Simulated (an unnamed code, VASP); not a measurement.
Two plane-wave programs on AlSiN

```
Al Si N
1.0
     3.34245    0.00000    0.00000
     0.00000    3.36544    0.00000
     0.00000    0.00000    3.39121
Al Si N
1 1 1
Direct
  0.50000 0.50000 0.00000
  0.00000 0.00000 0.00000
  0.50000 0.50000 0.50000
```

Change from the starting cell: species swapped into the TbCoC type (Pmmm, No. 47).

Alike in both runs: task relaxation of cell and atoms; functional PBE; k mesh 6 × 6 × 6; occupations gaussian, width 0.1 eV; no spin polarisation.

```csv
,VASP,unnamed code
version,VASP 6.6.1,unnamed code
potentials or method,"VASP PAW PBE potentials, release 64 (Al, Si, N), cutoff 600 eV","scalar-relativistic, plane waves, PAW"
valence electrons in the cell,12,12
```

VASP gave:

- gap on the k mesh at the Fermi level, each at its own relaxed structure (eV): none
- relaxed volume (Å³/atom): 16.45
- relaxed cell length with the largest relative difference (Å): 3.737

**Question.** What did the unnamed code give for the same quantities?

**Answer.** gap on the k mesh at the Fermi level, each at its own relaxed structure (eV): none; relaxed volume (Å³/atom): 16.30; relaxed cell length with the largest relative difference (Å): 4.007.

A gap of «none» marks a metal or a gap that the smearing closes. One of these differences is far larger than is usual between the two programs; its cause wasn't traced.

Noted on VASP's run: the volume moved by over 15 %.

Time and hardware:

- unnamed code: 51 s of wall time on 1 thread of an Intel Xeon at 2.5 GHz (Skylake/Cascade Lake), started by `dft run input.yaml --threads 1 --pin off --max-ram 2560MiB --backend cpu --events-out ev --progress --plain --runs-dir out`.

Each time is that of a single run on a shared host, so it is rough. The unnamed code's time covers its whole relaxation, of 11 steps. The unnamed code was a development build.
